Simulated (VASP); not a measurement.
A run of VASP 6.6.1:

INCAR

```
SYSTEM = CdIr
PREC     = Accurate       ! precision mode
ENCUT    = 500            ! plane-wave cutoff, eV
EDIFF    = 1E-6           ! SCF threshold, eV
ISMEAR   = -1             ! smearing method
SIGMA    = 0.05           ! smearing width, eV
LREAL    = .FALSE.        ! projectors in reciprocal space
LASPH    = .TRUE.         ! aspherical terms in the spheres
NELM     = 120            ! most SCF steps
ALGO     = Normal         ! electronic algorithm
ISIF     = 2              ! what is computed and relaxed
LWAVE    = .FALSE.        ! write WAVECAR
LCHARG   = .TRUE.         ! write CHGCAR
GGA      = PE             ! functional
LELF     = .TRUE.         ! ELF
LVHAR    = .TRUE.       
NBANDS   = 18             ! bands
GGA_COMPAT= .FALSE.
```

Contents of KPOINTS:

```
Automatic mesh
0
G
  8 8 8
  0 0 0
```

The input POSCAR:

```
CdIr
1.0
    3.3056573252      0.0000000000      0.0000000000
    0.0000000000      3.3056573252      0.0000000000
    0.0000000000      0.0000000000      3.4086007643
Cd Ir
1 1
Direct
    0.0000000000      0.0000000000      0.7424761500
    0.5000000000      0.5000000000      0.0187378300
```

Potentials or basis: VASP PAW PBE potentials, release 64 (Cd, Ir).

Run with:

```bash
$ cat potpaw_PBE.64/Cd/POTCAR potpaw_PBE.64/Ir/POTCAR > POTCAR
$ mpirun -np 1 vasp_std > vasp.out
```

Hardware: 1 thread of Intel(R) Xeon(R) Processor (Emerald Rapids), with other jobs on the host.

Q: Estimate the wall time of this run.

A: Run time: 24 s on 1 thread of Intel(R) Xeon(R) Processor (Emerald Rapids) (shared host), peak memory 0.18 GiB. Counts: scf iterations 12, k points 75.
